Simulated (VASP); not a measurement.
# SnSe (zincblende type): single point with LDA

SnSe (zincblende type):

```xyz
2
Lattice="0.0000 3.0537 3.0537 3.0537 0.0000 3.0537 3.0537 3.0537 0.0000" Properties=species:S:1:pos:R:3 pbc="T T T"
Sn    0.0000    0.0000    0.0000
Se    1.5268    1.5268    1.5268
```

* Program: VASP 6.6.1
* Task: single point
* Functional: LDA
* Potentials or basis: VASP PAW LDA potentials, release 64 (Sn_d, Se)
* Cutoff: 500 eV
* k mesh: 11 × 11 × 11
* Occupations: fermi-dirac, width 0.08 eV
* Spin: no spin polarisation

| Property | Result |
| --- | --- |
| Pressure | 11.5 GPa |
| Band gap on the k mesh | zero (bands 10 and 11 overlap by 1.05 eV) |

Levels at points of the mesh, in eV from the Fermi level:
```tsv
k point	band 8	band 9	band 10	band 11	band 12	band 13
(0.00, 0.00, 0.00)	-3.11	-3.11	-3.11	1.34	1.34	1.34
```

Wall time 54 s on 1 thread of Intel Xeon 8481C, with other jobs on the host, peak memory 0.18 GiB.

Caveat: the cell stands under pressure; spin-orbit coupling is left out, which moves the levels of the heavy elements.
